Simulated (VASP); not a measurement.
# WSe2 in VASP: further runs, part 2 of 2

VASP 6.6.1. Earlier steps stand in the parts before.

## Step 5: Single point, PBE+D3(BJ)

This run uses another cell than the first one.

INCAR

```
SYSTEM = WSe2
PREC     = Accurate       ! precision mode
ENCUT    = 400            ! plane-wave cutoff, eV
EDIFF    = 1E-6           ! SCF threshold, eV
ISMEAR   = 0              ! smearing method
SIGMA    = 0.1            ! smearing width, eV
LREAL    = .False.        ! projectors in reciprocal space
LASPH    = .True.         ! aspherical terms in the spheres
NELM     = 120            ! most SCF steps
ALGO     = Normal         ! electronic algorithm
ISIF     = 2              ! what is computed and relaxed
LWAVE    = .False.        ! write WAVECAR
LCHARG   = .False.        ! write CHGCAR
LDIPOL   = .True.       
IDIPOL   = 3            
DIPOL    = 0.5 0.5 0.500
GGA      = PE             ! functional
IVDW     = 12             ! dispersion correction
NBANDS   = 20             ! bands
GGA_COMPAT= .False.      
NELMDL   = -8
```

KPOINTS

```
regular mesh
0
Gamma
  15 15 1
  0 0 0
```

POSCAR

```
WSe2
1.0
    3.3740000000      0.0000000000      0.0000000000
   -1.6870000000      2.9219697124      0.0000000000
    0.0000000000      0.0000000000     32.0000000000
W Se
1 2
Direct
    0.0000000000      0.0000000000      0.5000000000
    0.3333333333      0.6666666667      0.5515156250
    0.6666666667      0.3333333333      0.4484843750
```

Potentials or basis: VASP PAW PBE potentials, release 64 (W_sv, Se).

Command:

```
cat potpaw_PBE.64/W_sv/POTCAR potpaw_PBE.64/Se/POTCAR > POTCAR
mpirun -np 1 vasp_std > vasp.out
```

OUTCAR:

```text
SYSTEM = WSe2
   PREC = Accurate
   ENCUT = 400
   EDIFF = 1E-6
   ISMEAR = 0
   LREAL = .False.
   LASPH = .True.
   NELM = 120
   ISIF = 2
   GGA = PE
   IVDW = 12
   NELMDL = -8
 IVDW          = 12

 ion  position               nearest neighbor table
   1  0.000  0.000  0.500-   2 2.55   3 2.55   3 2.55   2 2.55   3 2.55   2 2.55
   2  0.333  0.667  0.552-   1 2.55   1 2.55   1 2.55
   3  0.667  0.333  0.448-   1 2.55   1 2.55   1 2.55

  LATTYP: Found a hexagonal cell.
 ALAT       =     3.3740000000
 C/A-ratio  =     9.4842916420

  Lattice vectors:

 A1 = (   3.3740000000,   0.0000000000,   0.0000000000)
 A2 = (  -1.6870000000,   2.9219697124,   0.0000000000)
 A3 = (   0.0000000000,   0.0000000000,  32.0000000000)

Analysis of symmetry for initial positions (statically):
=====================================================================
 Subroutine PRICEL returns:
 Original cell was already a primitive cell.

 Routine SETGRP: Setting up the symmetry group for a
 hexagonal supercell.

 Subroutine GETGRP returns: Found 12 space group operations
 (whereof 12 operations were pure point group operations)
 out of a pool of 24 trial point group operations.

The static configuration has the point symmetry D_3d.

Analysis of symmetry for dynamics (positions and initial velocities):
=====================================================================
 Subroutine PRICEL returns:
 Original cell was already a primitive cell.

 Routine SETGRP: Setting up the symmetry group for a
 hexagonal supercell.

 Subroutine GETGRP returns: Found 12 space group operations
 (whereof 12 operations were pure point group operations)
 out of a pool of 24 trial point group operations.

The dynamic configuration has the point symmetry D_3d.

 Subroutine INISYM returns: Found 12 space group operations
 (whereof 12 operations are pure point group operations),
 and found     1 'primitive' translations

----------------------------------------------------------------------------------------

                                     Primitive cell

  volume of cell :     315.4792

  direct lattice vectors                    reciprocal lattice vectors
     3.374000000  0.000000000  0.000000000     0.296384114  0.171117448  0.000000000
    -1.687000000  2.921969712  0.000000000     0.000000000  0.342234896  0.000000000
     0.000000000  0.000000000 32.000000000     0.000000000  0.000000000  0.031250000

  length of vectors
     3.374000000  3.374000000 32.000000000     0.342234896  0.342234896  0.031250000

  position of ions in fractional coordinates (direct lattice)
     0.000000000  0.000000000  0.500000000
     0.333333333  0.666666667  0.551515625
     0.666666667  0.333333333  0.448484375

  ion indices of the primitive-cell ions
   primitive index   ion index
                 1           1
                 2           2
                 3           3

----------------------------------------------------------------------------------------

 KPOINTS: regular mesh

Automatic generation of k-mesh.
 Grid dimensions read from file:
[... 23 lines left out ...]
  0.066667  0.000000  0.000000      6.000000
  0.133333  0.000000  0.000000      6.000000
  0.200000 -0.000000  0.000000      6.000000
  0.266667  0.000000  0.000000      6.000000
  0.333333  0.000000  0.000000      6.000000
[... 16 lines left out ...]
  0.333333  0.200000  0.000000     12.000000
  0.400000  0.200000  0.000000      6.000000
 [... further k-points ...]
   k-points           NKPTS =     27   k-points in BZ     NKDIM =     27   number of bands    NBANDS=     20
   number of dos      NEDOS =    301   number of ions     NIONS =      3
   total plane-waves  NPLWV = 120960
   dimension x,y,z NGX =    24 NGY =   24 NGZ =  210
   dimension x,y,z NGXF=    48 NGYF=   48 NGZF=  420
   ions per type =               1   2
   NGX,Y,Z   is equivalent  to a cutoff of  11.83, 11.83, 10.91 a.u.
   NGXF,Y,Z  is equivalent  to a cutoff of  23.65, 23.65, 21.82 a.u.
 SYSTEM =  WSe2
   PREC   = accura    normal or accurate (medium, high low for compatibility)
   ISTART =      0    job   : 0-new  1-cont  2-samecut
   ICHARG =      2    charge: 1-file 2-atom 10-const
   ISPIN  =      1    spin polarized calculation?
   LNONCOLLINEAR =      F non collinear calculations
   LSORBIT =      F    spin-orbit coupling
   LASPH  =      T    aspherical Exc in radial PAW
   ENCUT  =  400.0 eV  29.40 Ry    5.42 a.u.   5.50  5.50 52.18*2*pi/ulx,y,z
   NELM   =    120;   NELMIN=  2; NELMDL= -8     # of ELM steps
   EDIFF  = 0.1E-05   stopping-criterion for ELM
   LREAL  =      F    real-space projection
   EDIFFG = 0.1E-04   stopping-criterion for IOM
   NSW    =      0    number of steps for IOM
   IBRION =     -1    ionic relax: 0-MD 1-quasi-New 2-CG
   NFREE  =      0    steps in history (QN), initial steepest desc. (CG)
   ISIF   =      2    stress and relaxation
   ISYM   =      2    0-nonsym 1-usesym 2-fastsym
   POTIM  = 0.5000    time-step for ionic-motion
   TEBEG  =    0.0;   TEEND  =   0.0 temperature during run
   PSTRESS=    0.0 pullay stress
   NELECT =      26.0000    total number of electrons
   NUPDOWN=      -1.0000    fix difference up-down
   EMIN   =  10.00;   EMAX   =-10.00  energy-range for DOS
   EFERMI =   0.00;   METHOD = LEGACY
   ISMEAR =     0;   SIGMA  =   0.10  broadening in eV -4-tet -1-fermi 0-gaus
   EFERMI_NEDOS =   21; number of points for ismear=-14 and -15
   IALGO  =     38    algorithm
   IMIX   =      4    mixing-type and parameters
     AMIX     =   0.40;   BMIX     =  1.00
     AMIX_MAG =   1.60;   BMIX_MAG =  1.00
  volume/ion in A,a.u.               =     105.16       709.65
  Fermi-wavevector in a.u.,A,eV,Ry     =   0.712430  1.346298  6.905731  0.507557
  Thomas-Fermi vector in A             =   1.799803
   LORBIT       =      0    0 simple, 1 ext, 2 COOP (PROOUT), +10 PAW based schemes
   GGA     = PE    functional components
   LHFCALC =     F    Hartree Fock is set to
   AEXX    =    0.0000 exact exchange contribution
   IVDW    =    12    specifies the selected vdW correction
   LEPSILON=     F    determine dielectric tensor
   LRPA    =     F    only Hartree local field effects (RPA)
 non-spin polarized calculation
 Gauss-broadening in eV      SIGMA  =   0.10
  energy-cutoff  :      400.00
  volume of cell :      315.48
 maximum number of plane-waves:      5865
 NGX is ok and might be reduce to    24
   NGX = 11   NGY = 11   NGZ =105

 dipolmoment           0.000000      0.000000      0.000000 electrons x Angstroem

 number of electron      26.0000003 magnetization

 dipolmoment           0.000000      0.000000     -0.000000 electrons x Angstroem

 Free energy of the ion-electron system (eV)
  ---------------------------------------------------
  ext. energy  EPLUGINS =         0.00000000
  ---------------------------------------------------
  free energy    TOTEN  =       -20.81213270 eV

  energy without entropy =      -20.80291238  energy(sigma->0) =      -20.80752254

 E-fermi :  -2.1609     XC(G=0):  -2.4783

 val. band max:       -2.1787486139   @ k =   0.3333   0.2667   0.0000
 cond. band min:      -2.1451432293   @ k =   0.2667   0.2667   0.0000
 fundamental gap:      0.0336053845
 Fermi energy:        -2.1609099499

 k-point     1 :       0.0000    0.0000    0.0000
  band No.  band energies     occupation
      1     -77.1652      2.00000
      2     -41.3598      2.00000
      3     -41.3598      2.00000
      4     -41.2588      2.00000
      5     -17.5519      2.00000
      6     -16.3646      2.00000
[... 541 lines left out ...]
     19       3.6208      0.00000
     20       5.1688      0.00000

 [... further k-points ...]

------------------------ aborting loop because EDIFF is reached ----------------------------------------

 vacuum level on the upper side and lower side of the slab       (xc-potential included)        -0.006        -0.006

 Edisp (eV)   -0.96758

 E8    (eV) :    -0.4606

  FORCE on cell =-STRESS in cart. coord.  units (eV):
  Direction    XX          YY          ZZ          XY          YZ          ZX
  --------------------------------------------------------------------------------------
  -------------------------------------------------------------------------------------
  Total      -1.12688    -1.12688     1.00840     0.00000     0.00000    -0.00000
  in kB      -5.72294    -5.72294     5.12120     0.00000     0.00000    -0.00000
  external pressure =       -2.11 kB  Pullay stress =        0.00 kB

 VOLUME and BASIS-vectors are now :
 -----------------------------------------------------------------------------
  energy-cutoff  :      400.00
  volume of cell :      315.48
      direct lattice vectors                 reciprocal lattice vectors
     3.374000000  0.000000000  0.000000000     0.296384114  0.171117448  0.000000000
    -1.687000000  2.921969712  0.000000000     0.000000000  0.342234896  0.000000000
     0.000000000  0.000000000 32.000000000     0.000000000  0.000000000  0.031250000

 POSITION                                       TOTAL-FORCE (eV/Angst)
 -----------------------------------------------------------------------------------
      0.00000      0.00000     16.00000         0.000000      0.000000     -0.000000
     -0.00000      1.94798     17.64850        -0.000000      0.000000      0.313644
      1.68700      0.97399     14.35150         0.000000     -0.000000     -0.313644
 -----------------------------------------------------------------------------------
    total drift:                               -0.000000      0.000000     -0.000000

  FREE ENERGIE OF THE ION-ELECTRON SYSTEM (eV)
  ---------------------------------------------------
  free  energy   TOTEN  =       -21.7797092617 eV

  energy  without entropy=      -21.7704889443  energy(sigma->0) =      -21.77509910

 vacuum level on the upper side and lower side of the slab         2.144         2.144
```

Run time: 4 min. Hardware: 1 thread of Intel Xeon 8481C, shared host; peak memory 0.4 GiB.

What came out:

```
Free energy                : -21.7797 eV
Largest force              : 0.314 eV/Å
Band gap on the k mesh     : zero (bands 13 and 14 overlap by 0.64 eV)
Dispersion energy per atom : -0.323 eV
```

Forces in eV/Å, atoms in the order of the input:
```
W    0.000  0.000  0.000
Se   0.000  0.000  0.314
Se   0.000  0.000 -0.314
```

Levels at points of the mesh, in eV from the Fermi level:
```tsv
k point	band 10	band 11	band 12	band 13	band 14	band 15	band 16	band 17
(0.00, 0.00, 0.00)	-3.05	-0.95	-0.90	-0.90	-0.21	-0.21	3.37	3.37
```

Caveat: spin-orbit coupling is left out, which moves the levels of the heavy elements.

## Step 6: Single point, PBE+D3(BJ)

This run uses another cell than the first one.

INCAR

```
SYSTEM = WSe2
PREC = Accurate
ENCUT = 400
EDIFF = 1E-6
ISMEAR = 0
SIGMA = 0.1
LREAL = .False.
LASPH = .True.
NELM = 120
ALGO = Normal
ISIF = 2
LWAVE = .False.
LCHARG = .False.
LDIPOL = .True.
IDIPOL = 3
DIPOL = 0.5 0.5 0.500
GGA = PE
IVDW = 12
NBANDS = 20
GGA_COMPAT = .False.
NELMDL = -8
```

KPOINTS is that of step 5.

POSCAR

```
WSe2
1.0
    3.3740000000      0.0000000000      0.0000000000
   -1.6870000000      2.9219697124      0.0000000000
    0.0000000000      0.0000000000     32.0000000000
W Se
1 2
Direct
    0.0000000000      0.0000000000      0.5000000000
    0.3333333333      0.6666666667      0.5552968750
    0.6666666667      0.3333333333      0.4447031250
```

Potentials or basis: VASP PAW PBE potentials, release 64 (W_sv, Se).

Command:

```
cat potpaw_PBE.64/W_sv/POTCAR potpaw_PBE.64/Se/POTCAR > POTCAR
mpirun -np 1 vasp_std > vasp.out
```

It took 2.9 min on 1 thread of Intel Xeon 8481C, shared host; peak memory 0.41 GiB.

It converged, with:

```
Free energy                : -21.6668 eV
Largest force              : 1.180 eV/Å
Band gap on the k mesh     : zero (bands 13 and 14 overlap by 0.43 eV)
Dispersion energy per atom : -0.314 eV
```

Forces in eV/Å, atoms in the order of the input:
```
W    0.000  0.000  0.000
Se   0.000  0.000 -1.180
Se   0.000  0.000  1.180
```

Levels at points of the mesh, in eV from the Fermi level:
```tsv
k point	band 9	band 10	band 11	band 12	band 13	band 14	band 15	band 16	band 17	band 18
(0.00, 0.00, 0.00)	-3.07	-3.07	-1.17	-0.61	-0.61	0.08	0.08	3.00	3.00	3.41
```

Caveat: spin-orbit coupling is left out, which moves the levels of the heavy elements.

## Step 7: Overview

```tsv
cell	gap on the mesh (eV)	largest force (eV/Å)
a = 3.157, b = 3.157, c = 32.000 Å, angles 90.0, 90.0, 120.0°, 3 atoms, atomic positions A	none	1.83
a = 3.287, b = 3.287, c = 32.000 Å, angles 90.0, 90.0, 120.0°, 3 atoms, atomic positions B	none	0.26
a = 3.287, b = 3.287, c = 32.000 Å, angles 90.0, 90.0, 120.0°, 3 atoms, atomic positions C	none	0.18
a = 3.374, b = 3.374, c = 32.000 Å, angles 90.0, 90.0, 120.0°, 3 atoms, atomic positions D	none	0.31
a = 3.374, b = 3.374, c = 32.000 Å, angles 90.0, 90.0, 120.0°, 3 atoms, atomic positions E	none	1.18
```

Alike in all rows: task single point; level PBE+D3(BJ); potentials or basis VASP PAW PBE potentials, release 64 (W_sv, Se); no spin polarisation; k mesh 15 × 15 × 1; cutoff (eV) 400; smearing gaussian 0.1 eV.

Caveats: spin-orbit coupling is left out, which moves the levels of the heavy elements.

Absolute energies hang on the potentials; compare differences alone.

The gap in the log of VASP goes by the Fermi energy; the results here count the filled bands.